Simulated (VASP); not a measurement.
A run of VASP 6.6.1 is set up as follows.

File INCAR:

```
PREC = Accurate
ENCUT = 400
EDIFF = 1E-6
ISMEAR = 0
SIGMA = 0.02
LREAL = F
LASPH = T
NELM = 120
ALGO = Normal
ISIF = 2
LWAVE = F
LCHARG = T
LDIPOL = T
IDIPOL = 3
DIPOL = 0.5 0.5 0.500
GGA = PE
IVDW = 12
LELF = T
LVHAR = T
LVACPOTAV = T
NBANDS = 18
GGA_COMPAT = F
NELMDL = -8
```

KPOINTS

```
regular mesh
0
Gamma
  9 9 1
```

POSCAR

```
PtSe2
1.0
    3.8550000000      0.0000000000      0.0000000000
   -1.9275000000      3.3385279316      0.0000000000
    0.0000000000      0.0000000000     31.1212903780
Se Pt
2 1
Direct
    0.6666666667      0.3333333333      0.4596578424
    0.3333333333      0.6666666667      0.5403421576
    0.0000000000      0.0000000000      0.5000000000
```

Potentials or basis: VASP PAW PBE potentials, release 64 (Se, Pt).

Run with:

```sh
$ cat potpaw_PBE.64/Se/POTCAR potpaw_PBE.64/Pt/POTCAR > POTCAR
$ mpirun -np 1 vasp_std > vasp.out
```

(1) Predict the band gap on the k mesh.

(2) Estimate the largest force.

(3) Estimate the ionisation potential of the upper face.

Answers

(1) 1.23 eV.

(2) 0.121 eV/Å.

(3) 5.71 eV.

Caveat: spin-orbit coupling is left out, which moves the levels of the heavy elements.

Cost: the PBE+D3(BJ) single point behind this (3 atoms in its input) took 2 min of wall time on one MPI rank of Intel Xeon 8481C. The host was shared, so the time is rough.
